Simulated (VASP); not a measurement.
Here is a VASP 6.6.1 calculation.

INCAR

```
PREC = Accurate
ENCUT = 500
EDIFF = 1E-6
ISMEAR = -1
SIGMA = 0.1
LREAL = False
LASPH = True
NELM = 120
ALGO = Normal
ISIF = 2
LWAVE = False
LCHARG = False
GGA = PE
NBANDS = 12
GGA_COMPAT = False
```

The input KPOINTS:

```
Automatic mesh
0
Gamma
  18 18 18
```

The input POSCAR:

```
Au
1.0
   -1.6514092496      1.6514092496      1.6514092496
    1.6514092496     -1.6514092496      1.6514092496
    1.6514092496      1.6514092496     -1.6514092496
Au
1
Direct
    0.0000000000      0.0000000000      0.0000000000
```

Potentials or basis: VASP PAW PBE potentials, release 64 (Au).

Launch:

```sh
$ cat potpaw_PBE.64/Au/POTCAR > POTCAR
$ mpirun -np 1 vasp_std > vasp.out
```

Problem. Estimate the pressure.

Solution. -0.2 GPa.

Problem. Estimate the band gap on the k mesh.

Solution. Zero (an odd number of electrons rules out a gap without spin polarisation).

Caveat: spin-orbit coupling is left out, which moves the levels of the heavy elements.

The PBE single point behind this took 21 s of wall time on one MPI rank of Intel Xeon 8481C. The host was shared with other jobs.
